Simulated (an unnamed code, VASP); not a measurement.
**SiC in VASP and in the unnamed code**

Contents of POSCAR:

```
SiC
1.0
    3.0751950076      0.0000000000      0.0000000000
   -1.5375975038      2.6631969982      0.0000000000
    0.0000000000      0.0000000000      5.0481668526
Si C
2 2
Direct
    0.3333333333      0.6666666667      0.0046028828
    0.6666666667      0.3333333333      0.5046028828
    0.3333333333      0.6666666667      0.3605879463
    0.6666666667      0.3333333333      0.8803971172
```

The input INCAR.step1:

```
SYSTEM = SiC
PREC = Accurate
ENCUT = 520
ISMEAR = 0
SIGMA = 0.05
LREAL = .False.
LASPH = .True.
NELM = 100
NBANDS = 16
GGA = PE
ALGO = Normal
EDIFF = 1E-4
LWAVE = .True.
LCHARG = .False.
```

INCAR.step2

```
SYSTEM = SiC
PREC = Accurate
ENCUT = 520
EDIFF = 1E-7
ISMEAR = 0
SIGMA = 0.05
LREAL = .False.
LASPH = .True.
NELM = 100
ALGO = Normal
ISIF = 2
LWAVE = .False.
LCHARG = .False.
METAGGA = R2SCAN
LMIXTAU = .True.
NBANDS = 16
ISTART = 1
```

File KPOINTS:

```
regular mesh
0
Gamma
  12 12 6
  0 0 0
```

Input for the unnamed code:

```yaml
crystal:
  lattice:
    - [3.0751950076, 0.0, 0.0]
    - [-1.5375975038, 2.6631969982, 0.0]
    - [0.0, 0.0, 5.0481668526]
  atoms:
    - { symbol: Si, position: [0.3333333333, 0.6666666667, 0.0046028828] }
    - { symbol: Si, position: [0.6666666667, 0.3333333333, 0.5046028828] }
    - { symbol: C, position: [0.3333333333, 0.6666666667, 0.3605879463] }
    - { symbol: C, position: [0.6666666667, 0.3333333333, 0.8803971172] }
basis:
  ecutwfc: 500
kpoints:
  mp_grid: { grid: [12, 12, 6] }
hamiltonian:
  xc: r2scan
scf:
  occupations: { method: gaussian, width: 0.05 }
output:
  forces: true
  stress: true
  eigenvalues: true
```

Alike in both runs: task single point; functional r2SCAN; k mesh 12 × 12 × 6; occupations gaussian, width 0.05 eV; no spin polarisation.

|  | VASP | unnamed code |
| --- | --- | --- |
| version | VASP 6.6.1 | unnamed code |
| potentials or method | VASP PAW PBE potentials, release 64 (Si, C) | scalar-relativistic, plane waves, PAW |
| plane-wave cutoff (eV) | 520 | 500 |
| valence electrons in the cell | 16 | 16 |

The unnamed code gave:

| Property | Result |
| --- | --- |
| gap on the k mesh at the Fermi level (eV) | 2.25 |
| least direct gap on the mesh (eV) | 4.33 |
| pressure (GPa) | 0.8 |
| traceless stress, the component that is largest in VASP (GPa) | 4.58 |
| rms of the force components (eV/Å) | 0.984 |

**Question.** What did VASP give for the same quantities?

**Answer.** gap on the k mesh at the Fermi level (eV): 2.25; least direct gap on the mesh (eV): 4.34; pressure (GPa): 0.6; traceless stress, the component that is largest in VASP (GPa): 4.56; rms of the force components (eV/Å): 0.982.

VASP's potentials were made for PBE, not for r2SCAN. Atom by atom the forces differ by 0.003 eV/Å (rms over components).

Cost of the runs:

- unnamed code: 5.3 s of wall time on 2 threads of a virtual AMD Turin (Zen 5), started by `dft run input.yaml --threads 2 --pin off --max-ram 5120MiB --backend cpu --events-out ev --progress --plain --runs-dir out`.

Each run was timed once on a shared host, so it is rough. A run may also have computed things that aren't shown. The unnamed code was a development build. These times show the scale of the cost.
